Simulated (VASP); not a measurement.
Wanted: the native input for a VASP 6.6.1 run.

```yaml
Task: single point
Functional: PBE
Potentials_or_basis: VASP PAW PBE potentials, release 64 (Ag, Cl)
Cutoff: 500 eV
k_mesh: 8 × 8 × 8
Occupations: gaussian, width 0.05 eV
Spin: no spin polarisation
Dipole_correction: no
Further_INCAR_settings: ALGO = Normal; EDIFF = 1e-06; NBANDS = 16
```

The structure of AgCl lies in POSCAR:

```
AgCl
1.0
    0.0000000000      2.7731500000      2.7731500000
    2.7731500000      0.0000000000      2.7731500000
    2.7731500000      2.7731500000      0.0000000000
Ag Cl
1 1
Direct
    0.5000000000      0.5000000000      0.5000000000
    0.0000000000      0.0000000000     -0.0811351712
```

This cell differs from its parent crystal: atom 2 (Cl) moved by (-0.225, -0.225) A along x and y.

These files were run (other wordings do the same):

INCAR

```
PREC = Accurate ; ENCUT = 500
EDIFF = 1E-6 ; ISMEAR = 0
SIGMA = 0.05 ; LREAL = F
LASPH = T ; NELM = 120
ALGO = Normal ; ISIF = 2
LWAVE = F ; LCHARG = F
GGA = PE ; NBANDS = 16
GGA_COMPAT = F
```

KPOINTS

```
regular mesh
0
Gamma
  8 8 8
```

Potentials or basis: VASP PAW PBE potentials, release 64 (Ag, Cl).

Run with:

```bash
$ cat potpaw_PBE.64/Ag/POTCAR potpaw_PBE.64/Cl/POTCAR > POTCAR
$ mpirun -np 1 vasp_std > vasp.out
```

It gave:

The pressure is 3.1 GPa. The largest force is 0.421 eV/Å. The band gap on the k mesh is 0.86 eV (least direct gap 2.30 eV).

Caveat: the cell differs from its parent crystal (atom 2 (Cl) moved by (-0.225, -0.225) A along x and y); the cell stands under pressure.

Wall time 42 s on 1 thread of Intel(R) Xeon(R) Platinum 8488C (Sapphire Rapids) (shared host), peak memory 0.21 GiB.
